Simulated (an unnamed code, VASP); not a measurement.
## NbP in VASP and in the unnamed code

```xyz
2
Lattice="3.3415 0.0000 0.0000 -1.6707 2.8938 0.0000 0.0000 0.0000 3.3218" Properties=species:S:1:pos:R:3 pbc="T T T"
Nb    1.6707    0.9646    0.0000
P     0.0000    1.9292    1.6609
```

Alike in both runs: functional PBE; k mesh 6 × 6 × 6; occupations gaussian, width 0.1 eV; no spin polarisation.

The unnamed code relaxed the structure, and its values are those at the end. VASP's run is a single point on that final structure, the one shown.

|  | VASP | unnamed code |
| --- | --- | --- |
| version | VASP 6.6.1 | unnamed code |
| potentials or method | VASP PAW PBE potentials, release 64 (Nb_sv, P), cutoff 500 eV | scalar-relativistic, plane waves, PAW |
| valence electrons in the cell | 18 | 18 |

|  | VASP | unnamed code | unnamed code less VASP |
| --- | --- | --- | --- |
| gap on the k mesh at the Fermi level (eV) | none | none | - |
| pressure (GPa) | -0.2 | 0.2 | +0.39 |

A gap of «none» marks a metal or a gap that the smearing closes.

The k mesh is coarse, so the values compare programs but aren't converged.

Time and hardware:

|  | VASP | unnamed code |
| --- | --- | --- |
| wall time | not given | 9.6 s |
| run on | 1 core | 1 thread |
| processor | Intel Xeon Platinum 8488C (Sapphire Rapids) | Arm Neoverse V1 |
| launch command | `mpirun -np 1 vasp_std > vasp.out` | `dft run input.yaml --threads 1 --pin off --max-ram 2560MiB --backend cpu --events-out ev --progress --plain --runs-dir out` |

Each run was timed once on a shared host, so it is rough. The unnamed code's time covers its whole relaxation, of 7 steps. The unnamed code was a development build.
